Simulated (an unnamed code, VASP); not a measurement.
## One calculation of Yb, two programs

File INCAR:

```
SYSTEM = Yb
ALGO = Fast
EDIFF = 1E-6
ENCUT = 520
GGA = PE
ISIF = 2
ISMEAR = 0
LASPH = .True.
LCHARG = .False.
LREAL = .False.
LWAVE = .False.
NBANDS = 18
NELM = 100
PREC = Accurate
SIGMA = 0.15
```

Contents of KPOINTS:

```
k-points
0
Gamma
  14 14 14
  0 0 0
```

POSCAR

```
Yb
1.0
   -0.2154726293      2.6117894455      2.4681410260
    2.3963168162      0.0000000000      2.2526683967
    2.6117894455      2.6117894455     -0.2154726293
Yb
1
Direct
    0.0000000000      0.0000000000      0.0000000000
```

Input for the unnamed code:

```yaml
crystal:
  lattice:
    - [-0.2154726293, 2.6117894455, 2.468141026]
    - [2.3963168162, 0.0, 2.2526683967]
    - [2.6117894455, 2.6117894455, -0.2154726293]
  atoms:
    - { symbol: Yb, position: [0.0, 0.0, 0.0] }
basis:
  ecutwfc: 420
kpoints:
  mp_grid: { grid: [14, 14, 14] }
hamiltonian:
  xc: pbe
scf:
  occupations: { method: gaussian, width: 0.15 }
output:
  forces: true
  stress: true
  eigenvalues: true
```

Change from the starting cell: engineering shear strain xz -0.1650, normal strain along z -0.0550.

Alike in both runs: task single point; functional PBE; k mesh 14 × 14 × 14; occupations gaussian, width 0.15 eV; no spin polarisation.

|  | VASP | unnamed code |
| --- | --- | --- |
| version | VASP 6.6.1 | unnamed code |
| potentials or method | VASP PAW PBE potentials, release 64 (Yb) | scalar-relativistic, plane waves, PAW |
| plane-wave cutoff (eV) | 520 | 420 |
| valence electrons in the cell | 24 | 24 |

|  | VASP | unnamed code | unnamed code less VASP |
| --- | --- | --- | --- |
| gap on the k mesh at the Fermi level (eV) | none | none | - |
| pressure (GPa) | 3.0 | 1.7 | -1.34 |
| traceless stress, the component that is largest in VASP (GPa) | 4.92 | 4.94 | +0.019 |

A gap of «none» marks a metal or a gap that the smearing closes.

Spin-orbit coupling is off throughout.

Cost of the runs:

|  | unnamed code | VASP |
| --- | --- | --- |
| wall time | 12 s | not given |
| run on | 2 threads | 1 core |
| processor | Arm Neoverse V1 | Intel Xeon 8259CL |
| launch command | `dft run input.yaml --threads 2 --pin off --max-ram 5120MiB --backend cpu --events-out ev --progress --plain --runs-dir out` | `mpirun -np 1 vasp_std > vasp.out` |

Each time is that of a single run on a shared host, so it is rough. A run may also have computed things that aren't shown. The unnamed code was a development build. These times show the scale of the cost.
